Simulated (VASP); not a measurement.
# ZrC (Fm-3m) in VASP: further runs

ZrC is run at these levels: PBE; tasks: relaxation of cell and atoms.

All numbers are computed with VASP 6.6.1; they aren't measurements. Logs are shortened: lines on timing, memory, paths and dates and some standing lists are left out, and cuts for length are marked.

## (1) The cell of the first run

The structure is cubic, space group Fm-3m (No. 225). Conventional cell: a = 4.730 Å, b = 4.730 Å, c = 4.730 Å, α = 90.00°, β = 90.00°, γ = 90.00°. Zr (site symmetry m-3m) has 6 C at 2.37 Å within 3.1 Å. Within 3.1 Å of C (site symmetry m-3m) lie 6 Zr at 2.37 Å.

## (2) Relaxation of cell and atoms, PBE

INCAR

```
  PREC = Accurate
  ENCUT = 600
  EDIFF = 1E-7
  ISMEAR = -1
  SIGMA = 0.05
  LREAL = False
  LASPH = True
  NELM = 120
  ALGO = Normal
  ISIF = 3
  LWAVE = False
  LCHARG = False
  GGA = PE
  IBRION = 2
  NSW = 80
  EDIFFG = -0.02
  GGA_COMPAT = False
  NELMIN = 4
```

KPOINTS

```
Automatic mesh
0
Gamma
  10 10 10
```

POSCAR

```
ZrC
1.0
    0.0000000000      2.3650000000      2.3650000000
    2.3650000000      0.0000000000      2.3650000000
    2.3650000000      2.3650000000      0.0000000000
Zr C
1 1
Direct
    0.5000000000      0.5000000000      0.5000000000
    0.0000000000      0.0000000000      0.0000000000
```

Potentials or basis: VASP PAW PBE potentials, release 64 (Zr_sv, C).

The run is started by

```
> cat potpaw_PBE.64/Zr_sv/POTCAR potpaw_PBE.64/C/POTCAR > POTCAR
> mpirun -np 1 vasp_std > vasp.out
```

OUTCAR:

```text
PREC = Accurate
   ENCUT = 600
   EDIFF = 1E-7
   ISMEAR = -1
   LREAL = False
   LASPH = True
   NELM = 120
   ISIF = 3
   GGA = PE
   IBRION = 2
   NSW = 80
   EDIFFG = -0.02
   NELMIN = 4

 ion  position               nearest neighbor table
   1  0.500  0.500  0.500-   2 2.37   2 2.37   2 2.37   2 2.37   2 2.37   2 2.37
   2  0.000  0.000  0.000-   1 2.37   1 2.37   1 2.37   1 2.37   1 2.37   1 2.37

  LATTYP: Found a face centered cubic cell.
 ALAT       =     4.7300000000

  Lattice vectors:

 A1 = (   0.0000000000,   2.3650000000,   2.3650000000)
 A2 = (   2.3650000000,   0.0000000000,   2.3650000000)
 A3 = (   2.3650000000,   2.3650000000,   0.0000000000)

Analysis of symmetry for initial positions (statically):
=====================================================================
 Subroutine PRICEL returns:
 Original cell was already a primitive cell.

 Routine SETGRP: Setting up the symmetry group for a
 face centered cubic supercell.

 Subroutine GETGRP returns: Found 48 space group operations
 (whereof 48 operations were pure point group operations)
 out of a pool of 48 trial point group operations.

The static configuration has the point symmetry O_h .

Analysis of symmetry for dynamics (positions and initial velocities):
=====================================================================
 Subroutine PRICEL returns:
 Original cell was already a primitive cell.

 Routine SETGRP: Setting up the symmetry group for a
 face centered cubic supercell.

 Subroutine GETGRP returns: Found 48 space group operations
 (whereof 48 operations were pure point group operations)
 out of a pool of 48 trial point group operations.

The dynamic configuration has the point symmetry O_h .

 Subroutine INISYM returns: Found 48 space group operations
 (whereof 48 operations are pure point group operations),
 and found     1 'primitive' translations

----------------------------------------------------------------------------------------

                                     Primitive cell

  volume of cell :      26.4560

  direct lattice vectors                    reciprocal lattice vectors
     0.000000000  2.365000000  2.365000000    -0.211416490  0.211416490  0.211416490
     2.365000000  0.000000000  2.365000000     0.211416490 -0.211416490  0.211416490
     2.365000000  2.365000000  0.000000000     0.211416490  0.211416490 -0.211416490

  length of vectors
     3.344615075  3.344615075  3.344615075     0.366184103  0.366184103  0.366184103

  position of ions in fractional coordinates (direct lattice)
     0.500000000  0.500000000  0.500000000
     0.000000000  0.000000000  0.000000000

  ion indices of the primitive-cell ions
   primitive index   ion index
                 1           1
                 2           2

----------------------------------------------------------------------------------------

 KPOINTS: Automatic mesh

Automatic generation of k-mesh.
 Grid dimensions read from file:
 generate k-points for:   10   10   10

 Generating k-lattice:

  Cartesian coordinates                     Fractional coordinates (reciprocal lattice)
    -0.021141649  0.021141649  0.021141649     0.100000000  0.000000000  0.000000000
     0.021141649 -0.021141649  0.021141649     0.000000000  0.100000000  0.000000000
     0.021141649  0.021141649 -0.021141649     0.000000000  0.000000000  0.100000000

  Length of vectors
     0.036618410  0.036618410  0.036618410

  Shift w.r.t. Gamma in fractional coordinates (k-lattice)
     0.000000000  0.000000000  0.000000000

 Subroutine IBZKPT returns following result:
 ===========================================

 Found     47 irreducible k-points:

 Following reciprocal coordinates:
            Coordinates               Weight
  0.000000  0.000000  0.000000      1.000000
  0.100000  0.000000  0.000000      8.000000
  0.200000  0.000000  0.000000      8.000000
  0.300000  0.000000  0.000000      8.000000
  0.400000  0.000000  0.000000      8.000000
  0.500000  0.000000  0.000000      4.000000
[... 16 lines left out ...]
  0.300000  0.300000  0.000000      6.000000
  0.400000  0.300000  0.000000     24.000000
 [... further k-points ...]
   k-points           NKPTS =     47   k-points in BZ     NKDIM =     47   number of bands    NBANDS=     12
   number of dos      NEDOS =    301   number of ions     NIONS =      2
   total plane-waves  NPLWV =  21952
   dimension x,y,z NGX =    28 NGY =   28 NGZ =   28
   dimension x,y,z NGXF=    56 NGYF=   56 NGZF=   56
   ions per type =               1   1
   NGX,Y,Z   is equivalent  to a cutoff of  13.92, 13.92, 13.92 a.u.
   NGXF,Y,Z  is equivalent  to a cutoff of  27.84, 27.84, 27.84 a.u.
 SYSTEM =  unknown system
   PREC   = accura    normal or accurate (medium, high low for compatibility)
   ISTART =      0    job   : 0-new  1-cont  2-samecut
   ICHARG =      2    charge: 1-file 2-atom 10-const
   ISPIN  =      1    spin polarized calculation?
   LNONCOLLINEAR =      F non collinear calculations
   LSORBIT =      F    spin-orbit coupling
   LASPH  =      T    aspherical Exc in radial PAW
   ENCUT  =  600.0 eV  44.10 Ry    6.64 a.u.   6.68  6.68  6.68*2*pi/ulx,y,z
   NELM   =    120;   NELMIN=  4; NELMDL= -5     # of ELM steps
   EDIFF  = 0.1E-06   stopping-criterion for ELM
   LREAL  =      F    real-space projection
   EDIFFG = -.2E-01   stopping-criterion for IOM
   NSW    =     80    number of steps for IOM
   IBRION =      2    ionic relax: 0-MD 1-quasi-New 2-CG
   NFREE  =      1    steps in history (QN), initial steepest desc. (CG)
   ISIF   =      3    stress and relaxation
   ISYM   =      2    0-nonsym 1-usesym 2-fastsym
   POTIM  = 0.5000    time-step for ionic-motion
   TEBEG  =    0.0;   TEEND  =   0.0 temperature during run
   PSTRESS=    0.0 pullay stress
   NELECT =      16.0000    total number of electrons
   NUPDOWN=      -1.0000    fix difference up-down
   EMIN   =  10.00;   EMAX   =-10.00  energy-range for DOS
   EFERMI =   0.00;   METHOD = LEGACY
   ISMEAR =    -1;   SIGMA  =   0.05  broadening in eV -4-tet -1-fermi 0-gaus
   EFERMI_NEDOS =   21; number of points for ismear=-14 and -15
   IALGO  =     38    algorithm
   IMIX   =      4    mixing-type and parameters
     AMIX     =   0.40;   BMIX     =  1.00
     AMIX_MAG =   1.60;   BMIX_MAG =  1.00
  volume/ion in A,a.u.               =      13.23        89.27
  Fermi-wavevector in a.u.,A,eV,Ry     =   1.384439  2.616209 26.077880  1.916670
  Thomas-Fermi vector in A             =   2.508943
   LORBIT       =      0    0 simple, 1 ext, 2 COOP (PROOUT), +10 PAW based schemes
   GGA     = PE    functional components
   LHFCALC =     F    Hartree Fock is set to
   AEXX    =    0.0000 exact exchange contribution
   IVDW    =     0    specifies the selected vdW correction
   LEPSILON=     F    determine dielectric tensor
   LRPA    =     F    only Hartree local field effects (RPA)
 conjugate gradient relaxation of ions
 non-spin polarized calculation
  energy-cutoff  :      600.00
  volume of cell :       26.46
 maximum number of plane-waves:       903
   NGX = 13   NGY = 13   NGZ = 13

--------------------------------------- Ionic step        1  -------------------------------------------

 number of electron      16.0000000 magnetization

 Free energy of the ion-electron system (eV)
  ---------------------------------------------------
  ext. energy  EPLUGINS =         0.00000000
  ---------------------------------------------------
  free energy    TOTEN  =       -19.45918129 eV

  energy without entropy =      -19.45660340  energy(sigma->0) =      -19.45789234

------------------------ aborting loop because EDIFF is reached ----------------------------------------

  FORCE on cell =-STRESS in cart. coord.  units (eV):
  Direction    XX          YY          ZZ          XY          YZ          ZX
  --------------------------------------------------------------------------------------
  -------------------------------------------------------------------------------------
  Total       -0.4553362     -0.4553362     -0.4553362      0.0000000      0.0000000      0.0000000
  in kB      -27.5752427    -27.5752427    -27.5752427      0.0000000      0.0000000      0.0000000
  external PRESSURE =     -27.5752427 kB  Pullay stress =       0.0000000 kB
[... 57 lines left out ...]
  energy  without entropy=      -19.4520910034  energy(sigma->0) =      -19.45331241

--------------------------------------- Ionic step        3  -------------------------------------------

 number of electron      16.0000000 magnetization

 Free energy of the ion-electron system (eV)
  ---------------------------------------------------
  ext. energy  EPLUGINS =         0.00000000
  ---------------------------------------------------
  free energy    TOTEN  =       -19.46211480 eV

  energy without entropy =      -19.45959068  energy(sigma->0) =      -19.46085274

 E-fermi :   9.5521     XC(G=0): -12.1032

 val. band max:        9.4722434714   @ k =   0.1000   0.0000   0.0000
 cond. band min:       9.5949991524   @ k =   0.5000   0.5000   0.0000
 fundamental gap:      0.1227556810
 Fermi energy:         9.5521421218

 k-point     1 :       0.0000    0.0000    0.0000
  band No.  band energies     occupation
      1     -38.5862      2.00000
      2     -16.3009      2.00000
      3     -16.3009      2.00000
      4     -16.3009      2.00000
      5      -1.7429      2.00000
      6      10.4755      0.00000
      7      10.4755      0.00000
      8      10.4755      0.00000
      9      10.6346      0.00000
     10      10.6346      0.00000
     11      10.6346      0.00000
     12      12.3375      0.00000
[... 331 lines left out ...]
 k-point    24 :       0.4000    0.3000    0.0000
  band No.  band energies     occupation
      1     -38.4810      2.00000
      2     -16.8972      2.00000
      3     -16.5376      2.00000
      4     -16.5120      2.00000
      5      -0.2562      2.00000
      6       6.3673      2.00000
      7       7.8562      2.00000
      8       8.9128      1.99999
      9       9.7411      0.04464
     10      14.0600      0.00000
     11      15.0073      0.00000
     12      15.1222      0.00000

 [... further k-points ...]

------------------------ aborting loop because EDIFF is reached ----------------------------------------

  FORCE on cell =-STRESS in cart. coord.  units (eV):
  Direction    XX          YY          ZZ          XY          YZ          ZX
  --------------------------------------------------------------------------------------
  -------------------------------------------------------------------------------------
  Total       -0.0011003     -0.0011003     -0.0011003      0.0000000      0.0000000     -0.0000000
  in kB       -0.0674904     -0.0674904     -0.0674904      0.0000000      0.0000000     -0.0000000
  external PRESSURE =      -0.0674904 kB  Pullay stress =       0.0000000 kB
[... 17 lines left out ...]
  FREE ENERGIE OF THE ION-ELECTRON SYSTEM (eV)
  ---------------------------------------------------
  free  energy   TOTEN  =       -19.4621147969 eV

  energy  without entropy=      -19.4595906828  energy(sigma->0) =      -19.46085274

 reached required accuracy - stopping structural energy minimisation
```

It took 68 s on 1 thread of Intel Xeon 8259CL, shared host; peak memory 0.15 GiB.

Results:

* Free energy: -19.4621 eV
* Relaxed volume: 13.06 Å³/atom
* Relaxed cell: a = 3.330 Å, b = 3.330 Å, c = 3.330 Å, α = 60.00°, β = 60.00°, γ = 60.00°
* Space group after relaxing (to 0.1 Å): Fm-3m (No. 225)
* Energy gained by relaxing: 1.5 meV/atom
* Ionic steps: 3
* Pressure after relaxing: 0.0 GPa
* Band gap on the k mesh: zero (bands 8 and 9 overlap by 1.26 eV)

The path:
```tsv
step	energy change (eV)	largest force (eV/Å)	pressure (GPa)	volume (Å³)
1	0.0000	0.0000	-2.76	26.46
2	0.0046	0.0000	4.71	25.59
3	-0.0029	0.0000	-0.01	26.12
```

Final structure:
```xyz
2
Lattice="0.0000 2.3550 2.3550 2.3550 0.0000 2.3550 2.3550 2.3550 0.0000" Properties=species:S:1:pos:R:3 pbc="T T T"
Zr    2.3550    2.3550    2.3550
C     0.0000    0.0000    0.0000
```

## (3) Relaxation of cell and atoms, PBE

INCAR

```
SYSTEM = ZrC
ALGO = Normal ; EDIFF = 1E-7
EDIFFG = -0.01 ; ENCUT = 600
GGA = PE ; GGA_COMPAT = .FALSE.
IBRION = 2 ; ISIF = 3
ISMEAR = -1 ; LASPH = .TRUE.
LCHARG = .FALSE. ; LREAL = .FALSE.
LWAVE = .FALSE. ; NELM = 120
NELMIN = 4 ; NSW = 60
PREC = Accurate ; SIGMA = 0.05
```

KPOINTS

```
k-points
0
G
  10 10 10
  0 0 0
```

POSCAR is that of step 2.

Potentials or basis: VASP PAW PBE potentials, release 64 (Zr_sv, C).

The run is started by

```
> cat potpaw_PBE.64/Zr_sv/POTCAR potpaw_PBE.64/C/POTCAR > POTCAR
> mpirun -np 1 vasp_std > vasp.out
```

Wall time 88 s (1 thread of Intel Xeon 8259CL, shared host); peak memory 0.18 GiB.

The run converged. Its results:

| Item | Value |
| --- | --- |
| Free energy | -19.4621 eV |
| Relaxed volume | 13.06 Å³/atom |
| Relaxed cell | a = 3.330 Å, b = 3.330 Å, c = 3.330 Å, α = 60.00°, β = 60.00°, γ = 60.00° |
| Space group after relaxing (to 0.1 Å) | Fm-3m (No. 225) |
| Energy gained by relaxing | 1.5 meV/atom |
| Ionic steps | 3 |
| Pressure after relaxing | 0.0 GPa |
| Band gap on the k mesh | zero (bands 8 and 9 overlap by 1.26 eV) |

Step by step:
| step | energy change (eV) | largest force (eV/Å) | pressure (GPa) | volume (Å³) |
| --- | --- | --- | --- | --- |
| 1 | 0.0000 | 0.0000 | -2.76 | 26.46 |
| 2 | 0.0046 | 0.0000 | 4.71 | 25.59 |
| 3 | -0.0029 | 0.0000 | -0.01 | 26.12 |

Final structure:
```cif
data_structure
_symmetry_space_group_name_H-M 'P 1'
_symmetry_Int_Tables_number 1
_cell_length_a 3.3304
_cell_length_b 3.3304
_cell_length_c 3.3304
_cell_angle_alpha 60.000
_cell_angle_beta 60.000
_cell_angle_gamma 60.000
_cell_volume 26.12
loop_
_atom_site_label
_atom_site_type_symbol
_atom_site_fract_x
_atom_site_fract_y
_atom_site_fract_z
_atom_site_occupancy
Zr1 Zr 0.50000 0.50000 0.50000 1
C1 C 0.00000 0.00000 0.00000 1
```

Levels at points of the mesh, in eV from the Fermi level:
```csv
k point,band 4,band 5,band 6,band 7,band 8,band 9,band 10,band 11,band 12
"(0.00, 0.00, 0.00)",-25.85,-11.30,0.92,0.92,0.92,1.08,1.08,1.08,2.79
"(0.50, 0.00, 0.00)",-25.93,-8.25,-5.28,-2.92,-2.92,4.46,4.46,5.28,6.49
"(0.50, 0.50, 0.00)",-26.13,-10.13,-2.08,-1.75,0.04,0.04,4.41,5.61,5.61
```

The gap in the log of VASP goes by the Fermi energy; the results here count the filled bands.